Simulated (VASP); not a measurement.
Write the native input for VASP 6.6.1 that does the following.

```yaml
Task: single point
Functional: HSE06
Potentials_or_basis: VASP PAW PBE potentials, release 64 (B, P)
Cutoff: 420 eV
k_mesh: 1 × 1 × 1, shifted
Occupations: gaussian, width 0.01 eV
Spin: no spin polarisation
Dipole_correction: no
Grid_for_exact_exchange_PRECFOCK: Fast
Further_INCAR_settings: LREAL = Auto; ALGO = Normal; EDIFF = 1e-06; NBANDS = 141
Share_of_exact_exchange: 0.25
Screening_parameter: 0.2079 1/Å
```

Crystal: BP.

```xyz
54
Lattice="0.0000 6.8221 6.8221 6.8221 0.0000 6.8221 6.8221 6.8221 0.0000" Properties=species:S:1:pos:R:3 pbc="T T T"
B     0.0000    0.0000    0.0000
B     2.2740    2.2740    0.0000
B     4.5481    4.5481    0.0000
B     2.2740    0.0000    2.2740
B     4.5481    2.2740    2.2740
B     6.8221    4.5481    2.2740
B     4.5481    0.0000    4.5481
B     6.8221    2.2740    4.5481
B     9.0962    4.5481    4.5481
B     0.0000    2.2740    2.2740
B     2.2740    4.5481    2.2740
B     4.5481    6.8221    2.2740
B     2.2740    2.2740    4.5481
B     4.5481    4.5481    4.5481
B     6.8221    6.8221    4.5481
B     4.5481    2.2740    6.8221
B     6.8221    4.5481    6.8221
B     9.0962    6.8221    6.8221
B     0.0000    4.5481    4.5481
B     2.2740    6.8221    4.5481
B     4.5481    9.0962    4.5481
B     2.2740    4.5481    6.8221
B     4.5481    6.8221    6.8221
B     6.8221    9.0962    6.8221
B     4.5481    4.5481    9.0962
B     6.8221    6.8221    9.0962
B     9.0962    9.0962    9.0962
P     3.4111    3.4111    3.4111
P     5.6851    5.6851    3.4111
P     7.9592    7.9592    3.4111
P     5.6851    3.4111    5.6851
P     7.9592    5.6851    5.6851
P    10.2332    7.9592    5.6851
P     7.9592    3.4111    7.9592
P    10.2332    5.6851    7.9592
P    12.5073    7.9592    7.9592
P     3.4111    5.6851    5.6851
P     5.6851    7.9592    5.6851
P     7.9592   10.2332    5.6851
P     5.6851    5.6851    7.9592
P     7.9592    7.9592    7.9592
P    10.2332   10.2332    7.9592
P     7.9592    5.6851   10.2332
P    10.2332    7.9592   10.2332
P    12.5073   10.2332   10.2332
P     3.4111    7.9592    7.9592
P     5.6851   10.2332    7.9592
P     7.9592   12.5073    7.9592
P     5.6851    7.9592   10.2332
P     7.9592   10.2332   10.2332
P    10.2332   12.5073   10.2332
P     7.9592    7.9592   12.5073
P    10.2332   10.2332   12.5073
P    12.5073   12.5073   12.5073
```

These files were run (other wordings do the same):

POSCAR

```
BP
1.0
    0.0000000000      6.8221476054      6.8221476054
    6.8221476054      0.0000000000      6.8221476054
    6.8221476054      6.8221476054      0.0000000000
B P
27 27
Direct
    0.0000000000      0.0000000000      0.0000000000
    0.0000000000      0.0000000000      0.3333333333
    0.0000000000      0.0000000000      0.6666666667
    0.0000000000      0.3333333333      0.0000000000
    0.0000000000      0.3333333333      0.3333333333
    0.0000000000      0.3333333333      0.6666666667
    0.0000000000      0.6666666667      0.0000000000
    0.0000000000      0.6666666667      0.3333333333
    0.0000000000      0.6666666667      0.6666666667
    0.3333333333      0.0000000000      0.0000000000
    0.3333333333      0.0000000000      0.3333333333
    0.3333333333      0.0000000000      0.6666666667
    0.3333333333      0.3333333333      0.0000000000
    0.3333333333      0.3333333333      0.3333333333
    0.3333333333      0.3333333333      0.6666666667
    0.3333333333      0.6666666667      0.0000000000
    0.3333333333      0.6666666667      0.3333333333
    0.3333333333      0.6666666667      0.6666666667
    0.6666666667      0.0000000000      0.0000000000
    0.6666666667      0.0000000000      0.3333333333
    0.6666666667      0.0000000000      0.6666666667
    0.6666666667      0.3333333333      0.0000000000
    0.6666666667      0.3333333333      0.3333333333
    0.6666666667      0.3333333333      0.6666666667
    0.6666666667      0.6666666667      0.0000000000
    0.6666666667      0.6666666667      0.3333333333
    0.6666666667      0.6666666667      0.6666666667
    0.2500000000      0.2500000000      0.2500000000
    0.2500000000      0.2500000000      0.5833333333
    0.2500000000      0.2500000000      0.9166666667
    0.2500000000      0.5833333333      0.2500000000
    0.2500000000      0.5833333333      0.5833333333
    0.2500000000      0.5833333333      0.9166666667
    0.2500000000      0.9166666667      0.2500000000
    0.2500000000      0.9166666667      0.5833333333
    0.2500000000      0.9166666667      0.9166666667
    0.5833333333      0.2500000000      0.2500000000
    0.5833333333      0.2500000000      0.5833333333
    0.5833333333      0.2500000000      0.9166666667
    0.5833333333      0.5833333333      0.2500000000
    0.5833333333      0.5833333333      0.5833333333
    0.5833333333      0.5833333333      0.9166666667
    0.5833333333      0.9166666667      0.2500000000
    0.5833333333      0.9166666667      0.5833333333
    0.5833333333      0.9166666667      0.9166666667
    0.9166666667      0.2500000000      0.2500000000
    0.9166666667      0.2500000000      0.5833333333
    0.9166666667      0.2500000000      0.9166666667
    0.9166666667      0.5833333333      0.2500000000
    0.9166666667      0.5833333333      0.5833333333
    0.9166666667      0.5833333333      0.9166666667
    0.9166666667      0.9166666667      0.2500000000
    0.9166666667      0.9166666667      0.5833333333
    0.9166666667      0.9166666667      0.9166666667
```

INCAR.step1

```
PREC = Accurate
ENCUT = 420
EDIFF = 1E-5
ISMEAR = 0
SIGMA = 0.01
LREAL = Auto
LASPH = True
NELM = 120
ALGO = Normal
ISIF = 2
LWAVE = True
LCHARG = False
NBANDS = 141
GGA = PE
GGA_COMPAT = False
```

INCAR.step2

```
PREC = Accurate
ENCUT = 420
EDIFF = 1E-6
ISMEAR = 0
SIGMA = 0.01
LREAL = Auto
LASPH = True
NELM = 120
ALGO = Normal
ISIF = 2
LWAVE = False
LCHARG = False
GGA = PE
LHFCALC = True
HFSCREEN = 0.2079
PRECFOCK = Fast
NBANDS = 141
ISTART = 1
GGA_COMPAT = False
```

KPOINTS

```
Automatic mesh
0
Gamma
  1 1 1
  0.25 0.25 0.25
```

Potentials or basis: VASP PAW PBE potentials, release 64 (B, P).

The run is started by

```sh
$ cat potpaw_PBE.64/B/POTCAR potpaw_PBE.64/P/POTCAR > POTCAR
$ cp INCAR.step1 INCAR
$ mpirun -np 1 vasp_std > vasp.out
$ cp INCAR.step2 INCAR
$ mpirun -np 1 vasp_std > vasp.out
```

It gave:

- Pressure: -1.5 GPa
- Band gap on the k mesh: 2.64 eV

Caveat: the k points lie up to 0.80 Å⁻¹ apart; the PAW data sets were made with another functional, which shifts forces and pressure a little; a shifted mesh leaves out Γ, where band edges can lie.

Wall time 80 min on 1 thread of Intel Xeon 8259CL, on a shared host, peak memory 0.8 GiB.
